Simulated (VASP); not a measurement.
Here is a VASP 6.6.1 calculation.

Contents of POSCAR:

```
CoO
1.0
    2.5705263100      0.0000000000      0.0000000000
    0.0000000000      2.5705263100      0.0000000000
    0.0000000000      0.0000000000      2.5705263100
Co O
1 1
Direct
    0.0000000000      0.0000000000      0.0000000000
    0.5000000000      0.5000000000      0.5000000000
```

INCAR.step1

```
SYSTEM = CoO
ALGO     = Normal         ! electronic algorithm
EDIFF    = 1E-5           ! SCF threshold, eV
ENCUT    = 660            ! plane-wave cutoff, eV
GGA      = PE             ! functional
GGA_COMPAT= .FALSE.      
ISMEAR   = 0              ! smearing method
ISPIN    = 2              ! spin polarisation
LASPH    = .TRUE.         ! aspherical terms in the spheres
LCHARG   = .FALSE.        ! write CHGCAR
LDAU     = .TRUE.         ! DFT+U
LDAUJ    = 0 0          
LDAUL    = 2 -1           ! shell
LDAUTYPE = 2            
LDAUU    = 4 0            ! U, eV
LMAXMIX  = 4              ! l up to which the mixer works
LREAL    = .FALSE.        ! projectors in reciprocal space
LWAVE    = .TRUE.         ! write WAVECAR
MAGMOM   = 3 0            ! initial moments
NBANDS   = 18             ! bands
NELM     = 200            ! most SCF steps
PREC     = Accurate       ! precision mode
SIGMA    = 0.05           ! smearing width, eV
```

The input INCAR.step2:

```
SYSTEM = CoO
ALGO     = Normal         ! electronic algorithm
EDIFF    = 1E-6           ! SCF threshold, eV
ENCUT    = 660            ! plane-wave cutoff, eV
GGA_COMPAT= .FALSE.      
ISIF     = 2              ! what is computed and relaxed
ISMEAR   = 0              ! smearing method
ISPIN    = 2              ! spin polarisation
ISTART   = 1            
LASPH    = .TRUE.         ! aspherical terms in the spheres
LCHARG   = .FALSE.        ! write CHGCAR
LDAU     = .TRUE.         ! DFT+U
LDAUJ    = 0 0          
LDAUL    = 2 -1           ! shell
LDAUPRINT= 1            
LDAUTYPE = 2            
LDAUU    = 4 0            ! U, eV
LMAXMIX  = 4              ! l up to which the mixer works
LMIXTAU  = .TRUE.       
LORBIT   = 11             ! projections on sites
LREAL    = .FALSE.        ! projectors in reciprocal space
LWAVE    = .FALSE.        ! write WAVECAR
MAGMOM   = 3 0            ! initial moments
METAGGA  = R2SCAN         ! meta-GGA
NBANDS   = 18             ! bands
NELM     = 200            ! most SCF steps
PREC     = Accurate       ! precision mode
SIGMA    = 0.05           ! smearing width, eV
```

File KPOINTS:

```
k-points
0
G
  7 7 7
  0 0 0
```

Potentials or basis: VASP PAW PBE potentials, release 64 (Co, O).

Launch:

```sh
$ cat potpaw_PBE.64/Co/POTCAR potpaw_PBE.64/O/POTCAR > POTCAR
$ cp INCAR.step1 INCAR
$ mpirun -np 1 vasp_std > vasp.out
$ cp INCAR.step2 INCAR
$ mpirun -np 1 vasp_std > vasp.out
```

Question: What does it give for the band gap on the k mesh?

Answer: 2.46 eV (least direct gap 3.25 eV).

Question: Estimate the pressure.

Answer: 11.8 GPa.

Eigenvalues of the final occupation matrices:
```csv
site,spin,trace,eigenvalues
site 1 d,1,4.95,0.97 0.97 1.00 1.00 1.00
site 1 d,2,2.21,0.09 0.09 0.09 0.96 0.96
```

Caveat: the cell stands under pressure; the PAW data sets were made with another functional, which shifts forces and pressure a little; an odd mesh through Γ misses points on the zone boundary, where band edges can lie; a cell with one magnetic atom can't hold antiferromagnetic order, which such compounds often take.

Time and hardware: the r2SCAN+U single point behind this (2 atoms in its input) took 53 s of wall time on one MPI rank of Intel Xeon 8481C. The host was shared with other jobs.
